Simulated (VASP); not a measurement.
**SiGeH2: single point with r2SCAN**

The system is SiGeH2, a slab with vacuum.

```
Si Ge H
1.0
     3.93426   -0.07869    0.00000
    -2.03527    3.44651    0.00000
     0.00000    0.00000   31.10520
Si Ge H
1 1 2
Direct
  0.33657 0.66684 0.33266
  0.66302 0.33316 0.30941
  0.33718 0.66689 0.38058
  0.66323 0.33312 0.26010
```

This cell differs from its parent crystal: shear xy strain -4.0%.

```yaml
Program: VASP 6.6.1
Task: single point
Functional: r2SCAN
Potentials_or_basis: VASP PAW PBE potentials, release 64 (Si, Ge_d, H)
Cutoff: 450 eV
k_mesh: 12 × 12 × 1
Occupations: gaussian, width 0.01 eV
Spin: no spin polarisation
```

```
Largest force          : 0.030 eV/Å
Band gap on the k mesh : 1.94 eV (least direct gap 2.03 eV)
```

Forces on the atoms (eV/Å):
```
Si  -0.001  0.002  0.025
Ge  -0.001 -0.006  0.025
H    0.002  0.002 -0.020
H    0.000  0.002 -0.030
```

Levels at points of the mesh, in eV from the valence-band top:
```csv
k point,band 7,band 8,band 9,band 10,band 11,band 12,band 13,band 14
"(0.00, 0.00, 0.00)",-6.49,-2.85,-0.35,0.00,2.03,4.09,4.28,4.43
"(0.50, 0.00, 0.00)",-7.69,-4.04,-3.10,-2.00,1.94,4.00,5.09,6.66
"(0.00, 0.50, 0.00)",-7.72,-4.05,-3.14,-1.77,2.25,3.96,5.00,6.83
"(0.50, 0.50, 0.00)",-7.76,-4.07,-3.18,-1.53,2.56,3.93,4.91,7.01
```

Wall time 100 min on 1 thread of Intel Xeon 8259CL, with other jobs on the host, peak memory 0.8 GiB.

Caveat: the cell differs from its parent crystal (shear xy strain -4.0%); the PAW data sets were made with another functional, which shifts forces and pressure a little.
